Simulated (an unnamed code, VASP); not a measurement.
**MgSe: VASP beside the unnamed code**

```
CELL_PARAMETERS angstrom
0.00000 2.93574 2.93574
2.93574 0.00000 2.93574
2.93574 2.93574 0.00000
ATOMIC_POSITIONS crystal
Mg 0.00000 0.00000 0.00000
Se 0.25000 0.25000 0.25000
```

Alike in both runs: functional LDA; k mesh 8 × 8 × 8; occupations gaussian, width 0.02 eV; no spin polarisation.

The unnamed code relaxed the structure, and its values are those at the end. VASP's run is a single point on that final structure, the one shown.

|  | VASP | unnamed code |
| --- | --- | --- |
| version | VASP 6.6.1 | unnamed code |
| potentials or method | VASP PAW LDA potentials, release 64 (Mg, Se), cutoff 600 eV | scalar-relativistic, plane waves, PAW |
| valence electrons in the cell | 8 | 26 |

VASP gave:

```
gap on the k mesh at the Fermi level (eV) : 2.57
least direct gap on the mesh (eV)         : 2.57
pressure (GPa)                            : -0.2
```

Task: Which values does the unnamed code return?

Result: gap on the k mesh at the Fermi level (eV): 2.55; least direct gap on the mesh (eV): 2.55; pressure (GPa): 0.0.

LDA's correlation is that of Perdew and Zunger in VASP and of Perdew and Wang (1992) in the unnamed code. VASP's potentials hold 8 valence electrons a cell and the unnamed code's 26, so a difference there can come from the potentials and not from the codes.

Cost of the runs:

|  | VASP | unnamed code |
| --- | --- | --- |
| wall time | not given | 3.6 s |
| run on | 1 core | 2 threads |
| processor | Intel Xeon Platinum 8488C (Sapphire Rapids) | Intel Xeon 6975P-C (Granite Rapids) |
| launch command | `mpirun -np 1 vasp_std > vasp.out` | `dft run input.yaml --threads 2 --pin off --max-ram 5120MiB --backend cpu --events-out ev --progress --plain --runs-dir out` |

Each time is that of a single run on a host shared with other jobs, which can slow it. The unnamed code's time covers its whole relaxation, of 4 steps. The unnamed code was a development build.
